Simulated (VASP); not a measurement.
Here is a VASP 6.6.1 calculation.

File INCAR:

```
PREC = Accurate
ENCUT = 520
EDIFF = 1E-6
ISMEAR = 0
SIGMA = 0.1
LREAL = F
LASPH = T
NELM = 80
ALGO = Normal
ISIF = 2
LWAVE = F
LCHARG = T
GGA = PE
LELF = T
LVHAR = T
NBANDS = 23
```

KPOINTS

```
regular mesh
0
Gamma
  4 4 4
```

The input POSCAR:

```
Si4Ru
1.0
    4.1411919100      0.0000000000      0.0000000000
    0.0000000000      4.1411919100      0.0000000000
    0.0000000000      0.0000000000      5.1732055800
Si Ru
4 1
Direct
    0.5000000000      0.5000000000      0.8485699500
    0.5000000000      0.5000000000      0.1514300500
    0.0000000000      0.0000000000      0.3351664500
    0.0000000000      0.0000000000      0.6648335500
    0.5000000000      0.5000000000      0.5000000000
```

Potentials or basis: VASP PAW PBE potentials, release 64 (Si, Ru_pv).

Launch:

```bash
$ cat potpaw_PBE.64/Si/POTCAR potpaw_PBE.64/Ru_pv/POTCAR > POTCAR
$ mpirun -np 1 vasp_std > vasp.out
```

**Question.** What does it give for the largest force?

**Answer.** 20.200 eV/Å.

**Question.** Predict the pressure.

**Answer.** 76.6 GPa.

**Question.** What does it give for the band gap on the k mesh?

**Answer.** Zero (bands 15 and 16 overlap by 0.76 eV).

Stress tensor (GPa, compression positive):
```
-15.70   0.00   0.00
  0.00 -15.70   0.00
  0.00   0.00 261.19
```

Caveat: the k points lie up to 0.38 Å⁻¹ apart, too coarse for converged energies and pressures of a metal; forces of over 1 eV/Å act on the atoms, so gaps and moduli don't describe the material at rest.

Timing: the PBE single point behind this (5 atoms in its input) took 19 s on one MPI rank of AMD EPYC 9R45 (Zen 5). The host was shared, so the time is rough.
